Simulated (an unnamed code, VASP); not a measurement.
LiW3N3 in VASP and in the unnamed code

File INCAR:

```
PREC = Accurate ; ENCUT = 600
EDIFF = 1E-6 ; ISMEAR = 0
SIGMA = 0.1 ; LREAL = False
LASPH = True ; NELM = 100
ALGO = Normal ; ISIF = 3
LWAVE = False ; LCHARG = False
GGA = PE ; IBRION = 2
NSW = 90 ; EDIFFG = -0.04
```

The input KPOINTS:

```
regular mesh
0
Gamma
  4 4 4
```

The input POSCAR:

```
LiW3N3
1.0
    4.8731497300      0.0000000000      0.0000000000
    0.0000000000      4.8731497300      0.0000000000
    0.0000000000      0.0000000000      4.8731497300
Li W N
1 3 3
Direct
    0.0000000000      0.0000000000      0.0000000000
    0.0000000000      0.5000000000      0.5000000000
    0.5000000000      0.0000000000      0.5000000000
    0.5000000000      0.5000000000      0.0000000000
    0.5000000000      0.0000000000      0.0000000000
    0.0000000000      0.5000000000      0.0000000000
    0.0000000000      0.0000000000      0.5000000000
```

Input for the unnamed code:

```yaml
crystal:
  lattice:
    - [4.87314973, 0.0, 0.0]
    - [0.0, 4.87314973, 0.0]
    - [0.0, 0.0, 4.87314973]
  atoms:
    - { symbol: Li, position: [0.0, 0.0, 0.0] }
    - { symbol: W, position: [0.0, 0.5, 0.5] }
    - { symbol: W, position: [0.5, 0.0, 0.5] }
    - { symbol: W, position: [0.5, 0.5, 0.0] }
    - { symbol: "N", position: [0.5, 0.0, 0.0] }
    - { symbol: "N", position: [0.0, 0.5, 0.0] }
    - { symbol: "N", position: [0.0, 0.0, 0.5] }
basis:
  ecutwfc: 420
kpoints:
  mp_grid: { grid: [4, 4, 4] }
hamiltonian:
  xc: pbe
scf:
  occupations: { method: gaussian, width: 0.1 }
  lower_state_search: "off"
output:
  forces: true
  stress: true
  eigenvalues: true
relax:
  adjacent_minimum: "off"
  f_tol: 0.04
  max_steps: 70
  cell: { stress_tol: 0.4 }
```

Alike in both runs: task relaxation of cell and atoms; functional PBE; k mesh 4 × 4 × 4; occupations gaussian, width 0.1 eV; no spin polarisation.

```csv
,VASP,unnamed code
version,VASP 6.6.1,unnamed code
potentials or method,"VASP PAW PBE potentials, release 64 (Li_sv, W_sv, N)","scalar-relativistic, plane waves, PAW"
plane-wave cutoff (eV),600,420
valence electrons in the cell,60,60
```

VASP gave:

* gap on the k mesh at the Fermi level, each at its own relaxed structure (eV): none
* relaxed volume (Å³/atom): 10.41
* relaxed length of the cell vector where the two differ most in proportion (Å): 4.177

Question: Estimate the unnamed code's values.

Answer: gap on the k mesh at the Fermi level, each at its own relaxed structure (eV): none; relaxed volume (Å³/atom): 10.39; relaxed length of the cell vector where the two differ most in proportion (Å): 4.175.

A gap of «none» marks a metal or a gap that the smearing closes.

Neither program's run includes spin-orbit coupling. Noted on VASP's run: the cutoff is under 1.25 times that of the potentials, so the pressure is a little rough; the volume moved by over 15 %.

How long it took:

|  | VASP | unnamed code |
| --- | --- | --- |
| wall time | not given | 18 s |
| run on | 1 core | 1 thread |
| processor | Intel Xeon 6975P-C (Granite Rapids) | Arm Neoverse V2 |
| launch command | `mpirun -np 1 vasp_std > vasp.out` | `dft run input.yaml --threads 1 --pin off --max-ram 2048MiB --backend cpu --events-out ev --progress --plain --runs-dir out` |

Each time is that of a single run on a host shared with other jobs, which can slow it. The unnamed code's time covers its whole relaxation, of 8 steps. The unnamed code was a development build.
